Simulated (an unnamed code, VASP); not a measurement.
TaPbO4 in VASP and in the unnamed code

Contents of INCAR:

```
SYSTEM = TaPbO4
ALGO = Normal
EDIFF = 1E-7
EDIFFG = -0.01
ENCUT = 600
GGA = PE
GGA_COMPAT = .False.
IBRION = 2
ISIF = 3
ISMEAR = 0
ISPIN = 2
LASPH = .True.
LCHARG = .False.
LMAXMIX = 4
LORBIT = 11
LREAL = .False.
LWAVE = .False.
MAGMOM = -0.2 0 0.68 0.68 0.68 0.68
NELM = 200
NELMIN = 4
NSW = 100
PREC = Accurate
SIGMA = 0.1
```

Contents of KPOINTS:

```
k-points
0
Gamma
  10 10 10
  0 0 0
```

POSCAR

```
TaPbO4
1.0
    0.0000000000      3.2859272129      3.2859272129
    3.2859272129      0.0000000000      3.2859272129
    3.2859272129      3.2859272129      0.0000000000
Ta Pb O
1 1 4
Direct
    0.2500000000      0.2500000000      0.2500000000
    0.0000000000      0.0000000000      0.0000000000
    0.6233590649      0.6233590649      0.1299228053
    0.6233590649      0.1299228053      0.6233590649
    0.1299228053      0.6233590649      0.6233590649
    0.6233590649      0.6233590649      0.6233590649
```

Input for the unnamed code:

```yaml
crystal:
  lattice:
    - [0.0, 3.2859272129, 3.2859272129]
    - [3.2859272129, 0.0, 3.2859272129]
    - [3.2859272129, 3.2859272129, 0.0]
  atoms:
    - { symbol: Ta, position: [0.25, 0.25, 0.25], spin: -0.2 }
    - { symbol: Pb, position: [0.0, 0.0, 0.0] }
    - { symbol: O, position: [0.6233590649, 0.6233590649, 0.1299228053], spin: 0.68 }
    - { symbol: O, position: [0.6233590649, 0.1299228053, 0.6233590649], spin: 0.68 }
    - { symbol: O, position: [0.1299228053, 0.6233590649, 0.6233590649], spin: 0.68 }
    - { symbol: O, position: [0.6233590649, 0.6233590649, 0.6233590649], spin: 0.68 }
basis:
  ecutwfc: 420
kpoints:
  mp_grid: { grid: [10, 10, 10] }
hamiltonian:
  xc: pbe
scf:
  occupations: { method: gaussian, width: 0.1 }
output:
  forces: true
  stress: true
  eigenvalues: true
  populations: true
magnetization:
  spin_polarized: true
relax:
  adjacent_minimum: "off"
  f_tol: 0.01
  max_steps: 80
  cell: { stress_tol: 0.05 }
```

Change from the starting cell: species swapped into the ZrTaCo4 type (F-43m, No. 216).

Alike in both runs: task relaxation of cell and atoms; functional PBE; k mesh 10 × 10 × 10; occupations gaussian, width 0.1 eV; collinear spin.

|  | VASP | unnamed code |
| --- | --- | --- |
| version | VASP 6.6.1 | unnamed code |
| potentials or method | VASP PAW PBE potentials, release 64 (Ta_pv, Pb_d, O) | scalar-relativistic, plane waves, PAW |
| plane-wave cutoff (eV) | 600 | 420 |
| valence electrons in the cell | 49 | 51 |

The unnamed code gave:

- gap on the k mesh at the Fermi level, each at its own relaxed structure (eV): none
- net moment per atom (μB): 0.42
- size of the moment on the site where the two differ most (μB): 0.62
- relaxed volume (Å³/atom): 11.85
- relaxed length of the cell vector where the two differ most in proportion (Å): 4.650

**Question.** Estimate VASP's values.

**Answer.** gap on the k mesh at the Fermi level, each at its own relaxed structure (eV): none; net moment per atom (μB): 0.42; size of the moment on the site where the two differ most (μB): 0.56; relaxed volume (Å³/atom): 11.85; relaxed length of the cell vector where the two differ most in proportion (Å): 4.650.

Site moments also hang on the region over which each program counts them. A gap of «none» marks a metal or a gap that the smearing closes. VASP's potentials hold 49 valence electrons a cell and the unnamed code's 51, so a difference there can come from the potentials and not from the codes.

Neither program's run includes spin-orbit coupling.

Time and hardware:

|  | VASP | unnamed code |
| --- | --- | --- |
| wall time | not given | 204 s |
| run on | 1 core | 1 thread |
| processor | Intel Xeon 6975P-C (Granite Rapids) | Intel Xeon at 2.5 GHz (Skylake/Cascade Lake) |
| launch command | `mpirun -np 1 vasp_std > vasp.out` | `dft run input.yaml --threads 1 --pin off --max-ram 2560MiB --backend cpu --events-out ev --progress --plain --runs-dir out` |

Each run was timed once on a shared host, so it is rough. The unnamed code's time covers its whole relaxation, of 4 steps. The unnamed code was a development build. These times show the scale of the cost.
